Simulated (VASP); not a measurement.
Set up this calculation in VASP 6.6.1, as the native input.

- Task: single point
- Functional: PBE
- Potentials or basis: VASP PAW PBE potentials, release 64 (Cu, O)
- Cutoff: 520 eV
- k mesh: 20 × 20 × 20
- Occupations: fermi-dirac, width 0.0612256 eV
- Spin: no spin polarisation
- Dipole correction: no
- Further INCAR settings: ALGO = Normal; EDIFF = 1e-06; NBANDS = 18

The structure of CuO2 (fluorite type) lies in POSCAR:

```
CuO2
1.0
    0.0000000000      2.4328202944      2.4328202944
    2.4328202944      0.0000000000      2.4328202944
    2.4328202944      2.4328202944      0.0000000000
Cu O
1 2
Direct
    0.0000000000      0.0000000000      0.0000000000
    0.2500000000      0.2500000000      0.2500000000
    0.7500000000      0.7500000000      0.7500000000
```

The input as run:

INCAR

```
PREC = Accurate ; ENCUT = 520
EDIFF = 1E-6 ; ISMEAR = -1
SIGMA = 0.06122561905347299 ; LREAL = F
LASPH = T ; NELM = 100
ALGO = Normal ; ISIF = 2
LWAVE = F ; LCHARG = F
GGA = PE ; NBANDS = 18
```

KPOINTS

```
Automatic mesh
0
Gamma
  20 20 20
```

Potentials or basis: VASP PAW PBE potentials, release 64 (Cu, O).

Launch:

```bash
$ cat potpaw_PBE.64/Cu/POTCAR potpaw_PBE.64/O/POTCAR > POTCAR
$ mpirun -np 1 vasp_std > vasp.out
```

It gave:

```
Pressure               : -3.3 GPa
Band gap on the k mesh : zero (an odd number of electrons rules out a gap without spin polarisation)
```

Caveat: the cell stands under tension; an odd number of electrons without spin polarisation forces a metal; a magnetic or distorted state may lie lower; semilocal functionals often make such compounds metallic where correlation or magnetic order opens a gap, which also shifts bond lengths.

It took 110 s on 1 thread of AMD EPYC 9R45 96-Core Processor (Zen 5), with other jobs on the host, peak memory 0.22 GiB.
